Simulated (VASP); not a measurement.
# BiB (anti NiAs type) (P6_3/mmc) in VASP: single point with PBE

Aim: the single point of BiB (anti NiAs type) with PBE.

Everything below comes from runs of VASP 6.6.1. Logs are shortened: lines on timing, memory, paths and dates and some standing lists are left out, and cuts for length are marked.

**1. The cell of the first run**

The structure is hexagonal, space group P6_3/mmc (No. 194). Conventional cell: a = 3.108 Å, b = 3.108 Å, c = 5.890 Å, α = 90.00°, β = 90.00°, γ = 120.00°. Within 3.2 Å of Bi (site symmetry -3m) lie 6 B at 2.32 Å and 8 Bi at 2.94 to 3.11 Å. B (site symmetry -6m2) has 6 Bi at 2.32 Å and 6 B at 3.11 Å within 3.2 Å.

**2. Single point, PBE**

The input, INCAR:

```
SYSTEM = BiB
  PREC = Accurate
  ENCUT = 500
  EDIFF = 1E-6
  ISMEAR = -1
  SIGMA = 0.1
  LREAL = .False.
  LASPH = .True.
  NELM = 120
  ALGO = Normal
  ISIF = 2
  LWAVE = .False.
  LCHARG = .False.
  GGA = PE
  NBANDS = 26
  GGA_COMPAT = .False.
```

The input, KPOINTS:

```
Automatic mesh
0
Gamma
  10 10 6
  0 0 0
```

The input, POSCAR:

```
BiB
1.0
    3.1080817692      0.0000000000      0.0000000000
   -1.5540408846      2.6916777692      0.0000000000
    0.0000000000      0.0000000000      5.8898380076
Bi B
2 2
Direct
    0.0000000000      0.0000000000      0.0000000000
    0.0000000000      0.0000000000      0.5000000000
    0.3333333333      0.6666666667      0.2500000000
    0.6666666667      0.3333333333      0.7500000000
```

Potentials or basis: VASP PAW PBE potentials, release 64 (Bi_d, B).

Command:

```sh
cat potpaw_PBE.64/Bi_d/POTCAR potpaw_PBE.64/B/POTCAR > POTCAR
mpirun -np 1 vasp_std > vasp.out
```

OUTCAR:

```text
SYSTEM = BiB
   PREC = Accurate
   ENCUT = 500
   EDIFF = 1E-6
   ISMEAR = -1
   LREAL = .False.
   LASPH = .True.
   NELM = 120
   ISIF = 2
   GGA = PE

 ion  position               nearest neighbor table
   1  0.000  0.000  0.000-   3 2.32   4 2.32   4 2.32   3 2.32   4 2.32   3 2.32   2 2.94   2 2.94

   2  0.000  0.000  0.500-   3 2.32   4 2.32   4 2.32   3 2.32   4 2.32   3 2.32   1 2.94   1 2.94

   3  0.333  0.667  0.250-   1 2.32   2 2.32   1 2.32   2 2.32   1 2.32   2 2.32
   4  0.667  0.333  0.750-   1 2.32   2 2.32   1 2.32   2 2.32   1 2.32   2 2.32

  LATTYP: Found a hexagonal cell.
 ALAT       =     3.1080817692
 C/A-ratio  =     1.8950074177

  Lattice vectors:

 A1 = (   3.1080817692,   0.0000000000,   0.0000000000)
 A2 = (  -1.5540408846,   2.6916777692,   0.0000000000)
 A3 = (   0.0000000000,   0.0000000000,   5.8898380076)

Analysis of symmetry for initial positions (statically):
=====================================================================
 Subroutine PRICEL returns:
 Original cell was already a primitive cell.

 Routine SETGRP: Setting up the symmetry group for a
 hexagonal supercell.

 Subroutine GETGRP returns: Found 24 space group operations
 (whereof 12 operations were pure point group operations)
 out of a pool of 24 trial point group operations.

The static configuration has the point symmetry D_3d.
 The point group associated with its full space group is D_6h.

Analysis of symmetry for dynamics (positions and initial velocities):
=====================================================================
 Subroutine PRICEL returns:
 Original cell was already a primitive cell.

 Routine SETGRP: Setting up the symmetry group for a
 hexagonal supercell.

 Subroutine GETGRP returns: Found 24 space group operations
 (whereof 12 operations were pure point group operations)
 out of a pool of 24 trial point group operations.

The dynamic configuration has the point symmetry D_3d.
 The point group associated with its full space group is D_6h.

 Subroutine INISYM returns: Found 24 space group operations
 (whereof 12 operations are pure point group operations),
 and found     1 'primitive' translations

----------------------------------------------------------------------------------------

                                     Primitive cell
[... 92 lines left out ...]
   LASPH  =      T    aspherical Exc in radial PAW
   ENCUT  =  500.0 eV  36.75 Ry    6.06 a.u.   5.67  5.67 10.74*2*pi/ulx,y,z
   NELM   =    120;   NELMIN=  2; NELMDL= -5     # of ELM steps
   EDIFF  = 0.1E-05   stopping-criterion for ELM
   LREAL  =      F    real-space projection
   EDIFFG = 0.1E-04   stopping-criterion for IOM
   NSW    =      0    number of steps for IOM
   IBRION =     -1    ionic relax: 0-MD 1-quasi-New 2-CG
   NFREE  =      0    steps in history (QN), initial steepest desc. (CG)
   ISIF   =      2    stress and relaxation
   ISYM   =      2    0-nonsym 1-usesym 2-fastsym
   POTIM  = 0.5000    time-step for ionic-motion
   TEBEG  =    0.0;   TEEND  =   0.0 temperature during run
   PSTRESS=    0.0 pullay stress
   NELECT =      36.0000    total number of electrons
   NUPDOWN=      -1.0000    fix difference up-down
   EMIN   =  10.00;   EMAX   =-10.00  energy-range for DOS
   EFERMI =   0.00;   METHOD = LEGACY
   ISMEAR =    -1;   SIGMA  =   0.10  broadening in eV -4-tet -1-fermi 0-gaus
   EFERMI_NEDOS =   21; number of points for ismear=-14 and -15
   IALGO  =     38    algorithm
   IMIX   =      4    mixing-type and parameters
     AMIX     =   0.40;   BMIX     =  1.00
     AMIX_MAG =   1.60;   BMIX_MAG =  1.00
  volume/ion in A,a.u.               =      12.32        83.13
  Fermi-wavevector in a.u.,A,eV,Ry     =   1.474470  2.786345 29.579921  2.174063
  Thomas-Fermi vector in A             =   2.589238
   LORBIT       =      0    0 simple, 1 ext, 2 COOP (PROOUT), +10 PAW based schemes
   GGA     = PE    functional components
   LHFCALC =     F    Hartree Fock is set to
   AEXX    =    0.0000 exact exchange contribution
   IVDW    =     0    specifies the selected vdW correction
   LEPSILON=     F    determine dielectric tensor
   LRPA    =     F    only Hartree local field effects (RPA)
 non-spin polarized calculation
  energy-cutoff  :      500.00
  volume of cell :       49.27
 maximum number of plane-waves:      1268
 NGX is ok and might be reduce to    24

 number of electron      36.0000008 magnetization

 Free energy of the ion-electron system (eV)
  ---------------------------------------------------
  ext. energy  EPLUGINS =         0.00000000
  ---------------------------------------------------
  free energy    TOTEN  =       -11.00592710 eV

  energy without entropy =      -10.95515145  energy(sigma->0) =      -10.98053927

 E-fermi :  14.0816     XC(G=0): -12.9157

 val. band max:       14.0704955397   @ k =   0.3000   0.3000   0.5000
 cond. band min:      14.1104124141   @ k =   0.3000   0.1000   0.3333
 fundamental gap:      0.0399168744
 Fermi energy:        14.0816440609

 k-point     1 :       0.0000    0.0000    0.0000
  band No.  band energies     occupation
      1      -9.9815      2.00000
      2      -9.6066      2.00000
      3      -9.6066      2.00000
      4      -9.5364      2.00000
      5      -9.5364      2.00000
      6      -9.4051      2.00000
[... 685 lines left out ...]
     25      22.7222      0.00000
     26      23.4618      0.00000

 [... further k-points ...]

------------------------ aborting loop because EDIFF is reached ----------------------------------------

  FORCE on cell =-STRESS in cart. coord.  units (eV):
  Direction    XX          YY          ZZ          XY          YZ          ZX
  --------------------------------------------------------------------------------------
  -------------------------------------------------------------------------------------
  Total       27.0707396     27.0707396     27.0808047      0.0000000      0.0000000     -0.0000000
  in kB      880.2212528    880.2212528    880.5485262      0.0000000      0.0000000     -0.0000000
  external PRESSURE =     880.3303439 kB  Pullay stress =       0.0000000 kB

 VOLUME and BASIS-vectors are now :
 -----------------------------------------------------------------------------
  energy-cutoff  :      500.00
  volume of cell :       49.27
      direct lattice vectors                 reciprocal lattice vectors
     3.108081769  0.000000000  0.000000000     0.321741857  0.185757748  0.000000000
    -1.554040885  2.691677769  0.000000000     0.000000000  0.371515495  0.000000000
     0.000000000  0.000000000  5.889838008     0.000000000  0.000000000  0.169783956

 POSITION                                       TOTAL-FORCE (eV/Angst)
 -----------------------------------------------------------------------------------
      0.00000      0.00000      0.00000         0.000000      0.000000     -0.000000
      0.00000      0.00000      2.94492         0.000000      0.000000     -0.000000
     -0.00000      1.79445      1.47246         0.000000     -0.000000      0.000000
      1.55404      0.89723      4.41738         0.000000      0.000000     -0.000000
 -----------------------------------------------------------------------------------
    total drift:                               -0.000000      0.000000      0.000000

  FREE ENERGIE OF THE ION-ELECTRON SYSTEM (eV)
  ---------------------------------------------------
  free  energy   TOTEN  =       -11.0059270961 eV

  energy  without entropy=      -10.9551514527  energy(sigma->0) =      -10.98053927
```

OSZICAR:

```text
N       E                     dE             d eps       ncg     rms          rms(c)
DAV:   1     0.363956615682E+03    0.36396E+03   -0.18168E+04  2928   0.183E+03
DAV:   2     0.180029389267E+02   -0.34595E+03   -0.33678E+03  2986   0.465E+02
DAV:   3    -0.119878840239E+02   -0.29991E+02   -0.29370E+02  3534   0.145E+02
DAV:   4    -0.129359584052E+02   -0.94807E+00   -0.94283E+00  3572   0.256E+01
DAV:   5    -0.129753904787E+02   -0.39432E-01   -0.39424E-01  4340   0.491E+00    0.638E+00
DAV:   6    -0.111466312990E+02    0.18288E+01   -0.32545E+00  3984   0.158E+01    0.231E+00
DAV:   7    -0.110254443097E+02    0.12119E+00   -0.66626E-01  4142   0.419E+00    0.999E-01
DAV:   8    -0.110069016901E+02    0.18543E-01   -0.41880E-02  4000   0.243E+00    0.165E-01
DAV:   9    -0.110059808331E+02    0.92086E-03   -0.31029E-03  4148   0.709E-01    0.533E-02
DAV:  10    -0.110059330526E+02    0.47781E-04   -0.59377E-04  4008   0.268E-01    0.227E-02
DAV:  11    -0.110059343629E+02   -0.13103E-05   -0.11195E-04  4002   0.123E-01    0.982E-03
DAV:  12    -0.110059273054E+02    0.70575E-05   -0.13146E-05  3924   0.392E-02    0.179E-03
DAV:  13    -0.110059270961E+02    0.20928E-06   -0.14476E-06  2236   0.758E-03
   1 F= -.11005927E+02 E0= -.10980539E+02  d E =-.507756E-01
```

stdout:

```text
POSCAR found type information on POSCAR BiB
 POSCAR found :  2 types and       4 ions
 scaLAPACK will be used
 LDA part: xc-table for (Slater+PW92), standard interpolation
 POSCAR, INCAR and KPOINTS ok, starting setup
 FFT: planning ... GRIDC
 FFT: planning ... GRID_SOFT
 FFT: planning ... GRID
 WAVECAR not read
 entering main loop
```

Wall time 27 s (1 thread of Intel Xeon 8481C, shared host); peak memory 0.21 GiB.

What came out:

```yaml
Free_energy: -11.0059 eV
Pressure: 88.0 GPa
Band_gap_on_the_k_mesh: zero (bands 18 and 19 overlap by 4.89 eV)
```

Levels at points of the mesh, in eV from the Fermi level:
```tsv
k point	band 14	band 15	band 16	band 17	band 18	band 19	band 20	band 21	band 22	band 23
(0.00, 0.00, 0.00)	-2.65	0.17	0.17	2.08	2.08	2.90	4.92	6.13	6.13	7.77
(0.50, 0.00, 0.00)	-7.96	-7.68	-4.75	-3.35	1.37	1.97	2.61	2.82	3.67	4.06
(0.00, 0.00, 0.50)	-7.29	1.11	1.11	1.11	1.11	5.52	5.52	6.35	6.35	6.62
(0.50, 0.00, 0.50)	-9.80	-2.71	-2.71	-1.89	-1.89	-1.31	-1.31	4.05	4.05	7.40
```

Caveat: the cell stands under pressure; spin-orbit coupling is left out, which moves the levels of the heavy elements.

The gap in the log of VASP goes by the Fermi energy; the results here count the filled bands.